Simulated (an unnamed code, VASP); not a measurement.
Two plane-wave programs on Ni

The input INCAR:

```
  PREC = Accurate
  ENCUT = 600
  EDIFF = 1E-6
  ISMEAR = 0
  SIGMA = 0.1
  LREAL = False
  LASPH = True
  NELM = 150
  ALGO = Normal
  ISIF = 3
  LWAVE = False
  LCHARG = False
  ISPIN = 2
  MAGMOM = 0.93
  LORBIT = 11
  LMAXMIX = 4
  GGA = PE
  IBRION = 2
  NSW = 80
  EDIFFG = -0.05
```

KPOINTS

```
Automatic mesh
0
Gamma
  8 8 8
```

Contents of POSCAR:

```
Ni
1.0
   -1.7280715488      1.7280715488      1.7196082981
    1.7280715488     -1.7280715488      1.7196082981
    1.7280715488      1.7280715488     -1.7196082981
Ni
1
Direct
    0.5000000000      0.5000000000      0.0000000000
```

Input for the unnamed code:

```yaml
crystal:
  lattice:
    - [-1.7280715488, 1.7280715488, 1.7196082981]
    - [1.7280715488, -1.7280715488, 1.7196082981]
    - [1.7280715488, 1.7280715488, -1.7196082981]
  atoms:
    - { symbol: Ni, position: [0.5, 0.5, 0.0], spin: 0.93 }
basis:
  ecutwfc: 420
kpoints:
  mp_grid: { grid: [8, 8, 8] }
hamiltonian:
  xc: pbe
scf:
  occupations: { method: gaussian, width: 0.1 }
output:
  forces: true
  stress: true
  eigenvalues: true
  populations: true
magnetization:
  spin_polarized: true
relax:
  adjacent_minimum: "off"
  f_tol: 0.05
  max_steps: 60
  cell: { stress_tol: 0.5 }
```

Alike in both runs: task relaxation of cell and atoms; functional PBE; k mesh 8 × 8 × 8; occupations gaussian, width 0.1 eV; collinear spin.

|  | VASP | unnamed code |
| --- | --- | --- |
| version | VASP 6.6.1 | unnamed code |
| potentials or method | VASP PAW PBE potentials, release 64 (Ni), cutoff 600 eV | scalar-relativistic, plane waves, PAW |
| valence electrons in the cell | 10 | 18 |

```csv
,VASP,unnamed code,unnamed code less VASP
"gap on the k mesh at the Fermi level, each at its own relaxed structure (eV)",none,none,-
net moment per atom (μB),0.57,0.71,+0.141
size of the moment on the site where the two differ most (μB),0.58,0.75,+0.167
relaxed volume (Å³/atom),11.01,11.08,+0.074
relaxed cell length with the largest relative difference (Å),2.427,2.447,+0.0195
```

The net moments are unlike, so the other rows may belong to different states. Site moments also hang on the region over which each program counts them. A gap of «none» marks a metal or a gap that the smearing closes. VASP's potentials hold 10 valence electrons a cell and the unnamed code's 18, so a difference there can come from the potentials and not from the codes.

Noted on VASP's run: the volume moved by over 15 %.
